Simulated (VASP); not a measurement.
# CN2O (P1) in VASP: a series of runs, part 3 of 3

VASP 6.6.1. Earlier steps stand in the parts before.

### 4 Single point, PBE+D3(BJ)

Contents of INCAR:

```
PREC = Accurate ; ENCUT = 520
EDIFF = 1E-6 ; ISMEAR = -1
SIGMA = 0.1034 ; LREAL = Auto
LASPH = T ; NELM = 60
ALGO = Normal ; ISIF = 2
LWAVE = F ; LCHARG = F
GGA = PE ; IVDW = 12
NBANDS = 54
```

Contents of KPOINTS:

```
Automatic mesh
0
Gamma
  2 2 2
  0.5 0.5 0.5
```

Contents of POSCAR:

```
CN2O
1.0
    4.5026497556     -4.5026497556      0.0000000000
    4.5026497556      4.5026497556      0.0000000000
    0.0000000000      0.0000000000      6.4030879809
C N O
4 8 4
Direct
    0.5039599176     -0.1840072058      0.5235327095
    0.1734962838      1.0336444655      0.7269034900
    0.4532740965      0.3818634789      0.3563796104
    0.9008217872      0.6855918554      0.4857490650
    0.4172725177     -0.0366395365      0.1259707820
    0.2178848130      0.5933759331     -0.1753886567
    0.8246312064      0.3680123016      0.3133869167
    0.6801268511      1.3649651502      0.8716892563
    0.3008420760      0.5396574533     -0.0393674116
    0.3034728602      0.1047865203      0.1592244247
    0.6005444898      1.2188843898      0.8780605572
    0.8757585453      0.2444565000      0.2138771174
    0.5429796082     -0.2169427011      0.6898836957
   -0.0005253573      1.0825795397      0.7089371587
    0.3777206961      0.5470245597      0.3905309450
    0.9712701936      0.8079790118      0.3765409764
```

Potentials or basis: VASP PAW PBE potentials, release 64 (C, N, O).

Run with:

```
$ cat potpaw_PBE.64/C/POTCAR potpaw_PBE.64/N/POTCAR potpaw_PBE.64/O/POTCAR > POTCAR
$ mpirun -np 1 vasp_std > vasp.out
```

OUTCAR:

```text
PREC = Accurate
   ENCUT = 520
   EDIFF = 1E-6
   ISMEAR = -1
   LREAL = Auto
   LASPH = T
   NELM = 60
   ISIF = 2
   GGA = PE
   IVDW = 12
 IVDW          = 12

 ion  position               nearest neighbor table
   1  0.504  0.816  0.524-  13 1.11
   2  0.173  0.034  0.727-  14 1.16
   3  0.453  0.382  0.356-  15 1.18
   4  0.901  0.686  0.486-  16 1.14
   5  0.417  0.963  0.126-  10 1.18
   6  0.218  0.593  0.825-   9 1.07
[... 8 lines left out ...]
  15  0.378  0.547  0.391-   3 1.18
  16  0.971  0.808  0.377-   4 1.14

  LATTYP: Found a simple tetragonal cell.
 ALAT       =     6.3677083510
 C/A-ratio  =     1.0055561009

  Lattice vectors:

 A1 = (   4.5026497556,  -4.5026497556,   0.0000000000)
 A2 = (   4.5026497556,   4.5026497556,   0.0000000000)
 A3 = (   0.0000000000,   0.0000000000,   6.4030879809)

Analysis of symmetry for initial positions (statically):
=====================================================================
 Subroutine PRICEL returns:
 Original cell was already a primitive cell.

 Routine SETGRP: Setting up the symmetry group for a
 simple tetragonal supercell.

 Subroutine GETGRP returns: Found  1 space group operations
 (whereof  1 operations were pure point group operations)
 out of a pool of 16 trial point group operations.

The static configuration has the point symmetry C_1 .

Analysis of symmetry for dynamics (positions and initial velocities):
=====================================================================
 Subroutine PRICEL returns:
 Original cell was already a primitive cell.

 Routine SETGRP: Setting up the symmetry group for a
 simple tetragonal supercell.

 Subroutine GETGRP returns: Found  1 space group operations
 (whereof  1 operations were pure point group operations)
 out of a pool of 16 trial point group operations.

The dynamic configuration has the point symmetry C_1 .

 Subroutine INISYM returns: Found  1 space group operations
 (whereof  1 operations are pure point group operations),
 and found     1 'primitive' translations

----------------------------------------------------------------------------------------

                                     Primitive cell

  volume of cell :     259.6306

  direct lattice vectors                    reciprocal lattice vectors
     4.502649756 -4.502649756  0.000000000     0.111045724 -0.111045724  0.000000000
     4.502649756  4.502649756  0.000000000     0.111045724  0.111045724  0.000000000
     0.000000000  0.000000000  6.403087981     0.000000000  0.000000000  0.156174646

  length of vectors
     6.367708351  6.367708351  6.403087981     0.157042368  0.157042368  0.156174646

  position of ions in fractional coordinates (direct lattice)
     0.503959918  0.815992794  0.523532710
     0.173496284  0.033644466  0.726903490
     0.453274097  0.381863479  0.356379610
     0.900821787  0.685591855  0.485749065
[... 46 lines left out ...]

  Length of vectors
     0.078521184  0.078521184  0.078087323

  Shift w.r.t. Gamma in fractional coordinates (k-lattice)
     0.500000000  0.500000000  0.500000000

 Subroutine IBZKPT returns following result:
 ===========================================

 Found      4 irreducible k-points:

 Following reciprocal coordinates:
            Coordinates               Weight
  0.250000  0.250000  0.250000      2.000000
 -0.250000  0.250000  0.250000      2.000000
 -0.250000 -0.250000  0.250000      2.000000
  0.250000 -0.250000  0.250000      2.000000
   k-points           NKPTS =      4   k-points in BZ     NKDIM =      4   number of bands    NBANDS=     54
   number of dos      NEDOS =    301   number of ions     NIONS =     16
   total plane-waves  NPLWV = 110592
   dimension x,y,z NGX =    48 NGY =   48 NGZ =   48
   dimension x,y,z NGXF=    96 NGYF=   96 NGZF=   96
   ions per type =               4   8   4
   NGX,Y,Z   is equivalent  to a cutoff of  12.53, 12.53, 12.46 a.u.
   NGXF,Y,Z  is equivalent  to a cutoff of  25.06, 25.06, 24.92 a.u.
 SYSTEM =  unknown system
   PREC   = accura    normal or accurate (medium, high low for compatibility)
   ISTART =      0    job   : 0-new  1-cont  2-samecut
   ICHARG =      2    charge: 1-file 2-atom 10-const
   ISPIN  =      1    spin polarized calculation?
   LNONCOLLINEAR =      F non collinear calculations
   LSORBIT =      F    spin-orbit coupling
   LASPH  =      T    aspherical Exc in radial PAW
   ENCUT  =  520.0 eV  38.22 Ry    6.18 a.u.  11.84 11.84 11.91*2*pi/ulx,y,z
   NELM   =     60;   NELMIN=  2; NELMDL= -5     # of ELM steps
   EDIFF  = 0.1E-05   stopping-criterion for ELM
   LREAL  =      T    real-space projection
   EDIFFG = 0.1E-04   stopping-criterion for IOM
   NSW    =      0    number of steps for IOM
   IBRION =     -1    ionic relax: 0-MD 1-quasi-New 2-CG
   NFREE  =      0    steps in history (QN), initial steepest desc. (CG)
   ISIF   =      2    stress and relaxation
   ISYM   =      2    0-nonsym 1-usesym 2-fastsym
   POTIM  = 0.5000    time-step for ionic-motion
   TEBEG  =    0.0;   TEEND  =   0.0 temperature during run
   PSTRESS=    0.0 pullay stress
   NELECT =      80.0000    total number of electrons
   NUPDOWN=      -1.0000    fix difference up-down
   EMIN   =  10.00;   EMAX   =-10.00  energy-range for DOS
   EFERMI =   0.00;   METHOD = LEGACY
   ISMEAR =    -1;   SIGMA  =   0.10  broadening in eV -4-tet -1-fermi 0-gaus
   EFERMI_NEDOS =   21; number of points for ismear=-14 and -15
   IALGO  =     38    algorithm
   IMIX   =      4    mixing-type and parameters
     AMIX     =   0.40;   BMIX     =  1.00
     AMIX_MAG =   1.60;   BMIX_MAG =  1.00
  volume/ion in A,a.u.               =      16.23       109.50
  Fermi-wavevector in a.u.,A,eV,Ry     =   1.105740  2.089545 16.635302  1.222660
  Thomas-Fermi vector in A             =   2.242231
   LORBIT       =      0    0 simple, 1 ext, 2 COOP (PROOUT), +10 PAW based schemes
   GGA     = PE    functional components
   LHFCALC =     F    Hartree Fock is set to
   AEXX    =    0.0000 exact exchange contribution
   IVDW    =    12    specifies the selected vdW correction
   LEPSILON=     F    determine dielectric tensor
   LRPA    =     F    only Hartree local field effects (RPA)
 non-spin polarized calculation
  energy-cutoff  :      520.00
  volume of cell :      259.63
 maximum number of plane-waves:      7001
   NGX = 23   NGY = 23   NGZ = 23

 number of electron      79.9999992 magnetization

 Free energy of the ion-electron system (eV)
  ---------------------------------------------------
  ext. energy  EPLUGINS =         0.00000000
  ---------------------------------------------------
  free energy    TOTEN  =      -121.40555211 eV

  energy without entropy =     -121.40555209  energy(sigma->0) =     -121.40555210

 E-fermi :  -0.4849     XC(G=0):  -7.6453

 val. band max:       -2.5445334036   @ k =   0.2500   0.2500   0.2500
 cond. band min:       1.5561326434   @ k =   0.2500   0.2500   0.2500
 fundamental gap:      4.1006660470
 Fermi energy:        -0.4849181517

 k-point     1 :       0.2500    0.2500    0.2500
  band No.  band energies     occupation
      1     -24.4526      2.00000
      2     -24.2986      2.00000
      3     -24.2378      2.00000
      4     -24.0925      2.00000
      5     -24.0728      2.00000
      6     -24.0288      2.00000
[... 209 lines left out ...]
     51       3.5850      0.00000
     52       3.6920      0.00000
 [bands above 52 left out]

------------------------ aborting loop because EDIFF is reached ----------------------------------------

 Edisp (eV)   -1.39153

 E8    (eV) :    -0.3624

  FORCE on cell =-STRESS in cart. coord.  units (eV):
  Direction    XX          YY          ZZ          XY          YZ          ZX
  --------------------------------------------------------------------------------------
  -------------------------------------------------------------------------------------
  Total      21.00248     5.13177    20.63921     3.57354    -0.60571     3.34951
  in kB     129.60610    31.66807   127.36433    22.05228    -3.73786    20.66977
  external pressure =       96.21 kB  Pullay stress =        0.00 kB

 VOLUME and BASIS-vectors are now :
 -----------------------------------------------------------------------------
  energy-cutoff  :      520.00
  volume of cell :      259.63
      direct lattice vectors                 reciprocal lattice vectors
     4.502649756 -4.502649756  0.000000000     0.111045724 -0.111045724  0.000000000
     4.502649756  4.502649756  0.000000000     0.111045724  0.111045724  0.000000000
     0.000000000  0.000000000  6.403087981     0.000000000  0.000000000  0.156174646

 POSITION                                       TOTAL-FORCE (eV/Angst)
 -----------------------------------------------------------------------------------
      5.94328      1.40497      3.35223         1.810420      1.786642     -2.913663
      0.93268     -0.62970      4.65443        -0.674577      1.821417     -0.213824
      3.76033     -0.32154      2.28193         0.987511      3.039613      1.205023
      7.14307     -0.96910      3.11029         0.236920     -0.185477      0.935286
      6.21651      2.45884      0.80660         0.423479      7.029797      1.474550
      3.65282      1.69071      5.28006        -1.219304      3.866635     -5.098055
[... 8 lines left out ...]
      4.16380      0.76232      2.50060        -2.697156     -3.117331     -1.115869
      8.01134     -0.73524      2.41103         0.527438      0.053581     -0.924298
 -----------------------------------------------------------------------------------
    total drift:                                0.009104     -0.006662      0.007784

  FREE ENERGIE OF THE ION-ELECTRON SYSTEM (eV)
  ---------------------------------------------------
  free  energy   TOTEN  =      -122.7970863828 eV

  energy  without entropy=     -122.7970863642  energy(sigma->0) =     -122.79708637
```

It took 65 s on 1 thread of Intel Xeon Platinum 8124M at 3.00GHz (Skylake/Cascade Lake), shared host; peak memory 0.32 GiB.

Results:

```yaml
Free_energy: -122.7971 eV
Pressure: 9.6 GPa
Largest_force: 9.788 eV/Å
Band_gap_on_the_k_mesh: 4.10 eV
Dispersion_energy_per_atom: -0.087 eV
```

Forces on the atoms (eV/Å):
```
C    1.810  1.787 -2.914
C   -0.675  1.821 -0.214
C    0.988  3.040  1.205
C    0.237 -0.185  0.935
N    0.423  7.030  1.475
N   -1.219  3.867 -5.098
N    2.376  6.099  5.028
N    9.367  2.768 -0.630
N    0.486 -3.394  5.258
N   -1.366 -7.158 -1.381
N   -8.813 -2.834 -0.421
N   -2.597 -7.245 -5.252
O    0.302 -1.270  3.813
O    0.850 -1.261  0.236
O   -2.697 -3.117 -1.116
O    0.527  0.054 -0.924
```

Stress tensor (GPa, compression positive):
```
12.96  2.21  2.07
 2.21  3.17 -0.37
 2.07 -0.37 12.74
```

Levels at points of the mesh, in eV from the valence-band top:
| k point | band 38 | band 39 | band 40 | band 41 | band 42 | band 43 |
| --- | --- | --- | --- | --- | --- | --- |
| (0.25, 0.25, 0.25) | -1.05 | -0.75 | 0.00 | 4.10 | 4.25 | 4.82 |

Caveat: the standard files for N, O and F lose accuracy on very short bonds; the stress differs along the axes, from 3 to 13 GPa; the atoms stand as in a frame of molecular dynamics; a shifted mesh leaves out Γ, where band edges can lie; forces of over 1 eV/Å act on the atoms, so gaps and moduli don't describe the material at rest.

### 5 The runs side by side

| cell | gap on the mesh (eV) | pressure (GPa) | largest force (eV/Å) |
| --- | --- | --- | --- |
| as given, atomic positions A | 3.91 | 9.9 | 6.51 |
| as given, atomic positions B | 4.70 | 3.3 | 8.18 |
| as given, atomic positions C | 4.10 | 9.6 | 9.79 |

Alike in all rows: task single point; level PBE+D3(BJ); potentials or basis VASP PAW PBE potentials, release 64 (C, N, O); no spin polarisation; k mesh 2 × 2 × 2, shifted; cutoff (eV) 520; smearing fermi-dirac 0.1034 eV.

Caveats: the standard files for N, O and F lose accuracy on very short bonds; the atoms stand as in a frame of molecular dynamics; a shifted mesh leaves out Γ, where band edges can lie; forces of over 1 eV/Å act on the atoms, so gaps and moduli don't describe the material at rest; the cell stands under pressure (at least some runs); the stress differs along the axes, from -1 to 9 GPa (at least some runs); the stress differs along the axes, from 3 to 13 GPa (at least some runs).

Total energies depend on the potentials used, so only differences within one code and one set of settings carry meaning.
